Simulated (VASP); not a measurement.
Here is a VASP 6.6.1 calculation.

INCAR

```
  PREC = Accurate
  ENCUT = 520
  EDIFF = 1E-6
  ISMEAR = 0
  SIGMA = 0.1
  LREAL = False
  LASPH = True
  NELM = 60
  ALGO = Normal
  ISIF = 2
  LWAVE = False
  LCHARG = False
  LDIPOL = True
  IDIPOL = 3
  DIPOL = 0.5 0.5 0.496
  GGA = PS
  NBANDS = 52
```

KPOINTS

```
Automatic mesh
0
Gamma
  8 8 1
```

File POSCAR:

```
TiSi2
1.0
    3.5170496077      0.0000000000      0.0000000000
    0.0000000000      3.5556151843      0.0000000000
    0.0000000000      0.0000000000     28.3828910450
Si Ti
8 4
Direct
    0.0000000000      0.2500000000      0.2994761875
    0.5000000000      0.7500000000      0.2997397362
    0.0000000000      0.7500000000      0.3889698836
    0.0000000000      0.2500000000      0.4453920619
    0.5000000000      0.2500000000      0.5350884248
    0.0000000000      0.7500000000      0.5356016648
    0.5000000000      0.7500000000      0.6281471314
    0.5000000000      0.2500000000      0.6903720821
    0.5000000000      0.2500000000      0.3689841548
    0.5000000000      0.7500000000      0.4653777907
    0.0000000000      0.2500000000      0.6043826481
    0.0000000000      0.7500000000      0.6955687168
```

Potentials or basis: VASP PAW PBE potentials, release 64 (Si, Ti_sv).

Run with:

```console
$ cat potpaw_PBE.64/Si/POTCAR potpaw_PBE.64/Ti_sv/POTCAR > POTCAR
$ mpirun -np 1 vasp_std > vasp.out
```

Question: What does it give for the largest force?

Answer: 0.919 eV/Å.

Question: What does it give for the band gap on the k mesh?

Answer: Zero (bands 40 and 41 overlap by 0.95 eV).

Forces on the atoms (eV/Å):
```
Si   0.000  0.000 -0.411
Si   0.000  0.000 -0.252
Si   0.000  0.000 -0.458
Si   0.000  0.000  0.101
Si   0.000  0.000 -0.002
Si   0.000  0.000 -0.004
Si   0.000  0.000  0.003
Si   0.000  0.000  0.005
Ti   0.000  0.000  0.919
Ti   0.000  0.000  0.117
Ti   0.000  0.000 -0.010
Ti   0.000  0.000 -0.008
```

Caveat: the PAW data sets were made with another functional, which shifts forces and pressure a little.

Timing: the PBEsol single point behind this (12 atoms in its input) took 12 min of wall time on one MPI rank of Intel Xeon 6975P-C (Granite Rapids). The host was shared with other jobs, which can slow a run.
